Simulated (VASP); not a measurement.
Here is a VASP 6.6.1 calculation.

File INCAR:

```
SYSTEM = CoPtO2
PREC = Accurate ; ENCUT = 520
EDIFF = 1E-6 ; ISMEAR = 0
SIGMA = 0.1 ; LREAL = .False.
LASPH = .True. ; NELM = 60
ALGO = Normal ; ISIF = 2
LWAVE = .False. ; LCHARG = .False.
GGA = PS ; NBANDS = 58
```

KPOINTS

```
regular mesh
0
Gamma
  12 12 2
  0 0 0
```

Contents of POSCAR:

```
CoPtO2
1.0
    2.6977757979      0.0000000000      0.0000000000
   -1.3488878989      2.3363423747      0.0000000000
    0.0000000000      0.0000000000     18.1213383746
Co Pt O
3 3 6
Direct
    0.6666666667      0.3333333333      0.8333333333
    0.3333333333      0.6666666667      0.1666666667
    0.0000000000      0.0000000000      0.5000000000
    0.0000000000      0.0000000000      0.0000000000
    0.6666666667      0.3333333333      0.3333333333
    0.3333333333      0.6666666667      0.6666666667
    0.0000000000      0.0000000000      0.8886269083
    0.3333333333      0.6666666667      0.7780397584
    0.6666666667      0.3333333333      0.2219602416
    0.0000000000      0.0000000000      0.1113730917
    0.3333333333      0.6666666667      0.5552935749
    0.6666666667      0.3333333333      0.4447064251
```

Potentials or basis: VASP PAW PBE potentials, release 64 (Co, Pt, O).

Command:

```console
$ cat potpaw_PBE.64/Co/POTCAR potpaw_PBE.64/Pt/POTCAR potpaw_PBE.64/O/POTCAR > POTCAR
$ mpirun -np 1 vasp_std > vasp.out
```

**Question.** What does it give for the largest force?

**Answer.** 0.491 eV/Å.

**Question.** Estimate the band gap on the k mesh.

**Answer.** Zero (an odd number of electrons rules out a gap without spin polarisation).

**Question.** Estimate the pressure.

**Answer.** 15.5 GPa.

Stress tensor (GPa, compression positive):
```
22.95  0.00  0.00
 0.00 22.95  0.00
 0.00  0.00  0.53
```

Caveat: the cell differs from its parent crystal (biaxial strain in the a-b plane: -4.0 %); the stress differs along the axes, from 1 to 23 GPa; the PAW data sets were made with another functional, which shifts forces and pressure a little; spin-orbit coupling is left out, which moves the levels of the heavy elements; an odd number of electrons without spin polarisation forces a metal; a magnetic or distorted state may lie lower; the run has no spin polarisation; semilocal functionals often make such compounds metallic where correlation or magnetic order opens a gap, which also shifts bond lengths. Spin polarisation is off, so any magnetic state and its effect on volume and gap are missing.

The PBEsol single point behind this (12 atoms in its input) needed 6 min of wall time on one MPI rank of Intel Xeon Platinum 8375C (Ice Lake). The host was shared with other jobs, which can slow a run.
